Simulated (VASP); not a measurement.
KCl:

```
K Cl
1.0
     4.34008    0.00000    0.00000
    -2.17004    3.75862    0.00000
     0.00000    0.00000    7.63597
K Cl
2 2
Direct
  0.00000 0.00000 0.00000
  0.00000 0.00000 0.50000
  0.33333 0.66667 0.25000
  0.66667 0.33333 0.75000
```

Base run:

```yaml
Program: VASP 6.6.1
Functional: PBEsol
Potentials_or_basis: VASP PAW PBE potentials, release 64 (K_sv, Cl)
Cutoff: 500 eV
k_mesh: 6 × 6 × 2
Occupations: gaussian, width 0.01 eV
Spin: no spin polarisation
```

Its results: band gap on the k mesh 4.97 eV; pressure -0.3 GPa.

Problem. The run is repeated on the same cell with these changes: functional from PBEsol to PBE-based global hybrid with 15 % exact exchange; cutoff from 500 eV to 520 eV. What comes out?

Solution. Band gap on the k mesh 6.35 eV; pressure 0.6 GPa.

Caveats: the PAW data sets were made with another functional, which shifts forces and pressure a little.

Cost: of two timed runs behind this (inputs of 4 atoms), the shorter needed 63 s of wall time and the longer 44 min, on 1 to 2 MPI ranks of Intel Xeon 8259CL or Intel Xeon Platinum 8259CL (Skylake/Cascade Lake). The hosts were shared, so the times are rough.
